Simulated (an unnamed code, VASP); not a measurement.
SnO2: VASP beside the unnamed code

POSCAR

```
SnO2
1.0
    4.7602164758      0.0000000000      0.0000000000
    0.0000000000      4.7602164758      0.0000000000
    0.0000000000      0.0000000000      3.2005650987
Sn O
2 4
Direct
   -0.0210074480      0.0000000000     -0.0624889649
    0.5000000000      0.5000000000      0.5000000000
    0.3058934984      0.3058934984      0.0000000000
    0.1941065016      0.8058934984      0.5000000000
    0.6941065016      0.6941065016      0.0000000000
    0.8058934984      0.1941065016      0.5000000000
```

INCAR.step1

```
ALGO = Normal
EDIFF = 1E-4
ENCUT = 520
GGA = PE
ISMEAR = 0
LASPH = True
LCHARG = False
LREAL = False
LWAVE = True
NBANDS = 35
NELM = 100
PREC = Accurate
SIGMA = 0.05
```

INCAR.step2

```
ALGO = Normal
EDIFF = 1E-7
ENCUT = 520
ISIF = 2
ISMEAR = 0
ISTART = 1
LASPH = True
LCHARG = False
LMIXTAU = True
LREAL = False
LWAVE = False
METAGGA = R2SCAN
NBANDS = 35
NELM = 100
PREC = Accurate
SIGMA = 0.05
```

Contents of KPOINTS:

```
k-points
0
Gamma
  6 6 8
```

Input for the unnamed code:

```yaml
crystal:
  lattice:
    - [4.7602164758, 0.0, 0.0]
    - [0.0, 4.7602164758, 0.0]
    - [0.0, 0.0, 3.2005650987]
  atoms:
    - { symbol: Sn, position: [-0.021007448, 0.0, -0.0624889649] }
    - { symbol: Sn, position: [0.5, 0.5, 0.5] }
    - { symbol: O, position: [0.3058934984, 0.3058934984, 0.0] }
    - { symbol: O, position: [0.1941065016, 0.8058934984, 0.5] }
    - { symbol: O, position: [0.6941065016, 0.6941065016, 0.0] }
    - { symbol: O, position: [0.8058934984, 0.1941065016, 0.5] }
basis:
  ecutwfc: 500
kpoints:
  mp_grid: { grid: [6, 6, 8] }
hamiltonian:
  xc: r2scan
scf:
  occupations: { method: gaussian, width: 0.05 }
output:
  forces: true
  stress: true
  eigenvalues: true
```

Alike in both runs: task single point; functional r2SCAN; k mesh 6 × 6 × 8; occupations gaussian, width 0.05 eV; no spin polarisation.

```csv
,VASP,unnamed code
version,VASP 6.6.1,unnamed code
potentials or method,"VASP PAW PBE potentials, release 64 (Sn_d, O)","scalar-relativistic, plane waves, PAW"
plane-wave cutoff (eV),520,500
valence electrons in the cell,52,52
```

The unnamed code gave:

| Property | Result |
| --- | --- |
| gap on the k mesh at the Fermi level (eV) | 1.66 |
| least direct gap on the mesh (eV) | 1.66 |
| pressure (GPa) | 4.0 |
| traceless stress, the component that is largest in VASP (GPa) | -3.39 |
| rms of the force components (eV/Å) | 1.525 |

Q: What did VASP give for the same quantities?

A: gap on the k mesh at the Fermi level (eV): 1.68; least direct gap on the mesh (eV): 1.68; pressure (GPa): 5.1; traceless stress, the component that is largest in VASP (GPa): -3.44; rms of the force components (eV/Å): 1.570.

VASP's potentials were made for PBE, not for r2SCAN. Atom by atom the forces differ by 0.050 eV/Å (rms over components).

How long it took:

|  | VASP | unnamed code |
| --- | --- | --- |
| wall time | not given | 37 s |
| run on | 1 core | 2 threads |
| processor | Intel Xeon 6975P-C (Granite Rapids) | Arm Neoverse V2 |
| launch command | `mpirun -np 1 vasp_std > vasp.out` | `dft run input.yaml --threads 2 --pin off --max-ram 5120MiB --backend cpu --events-out ev --progress --plain --runs-dir out` |

Each run was timed once on a shared host, so it is rough. A run may also have computed things that aren't shown. The unnamed code was a development build.
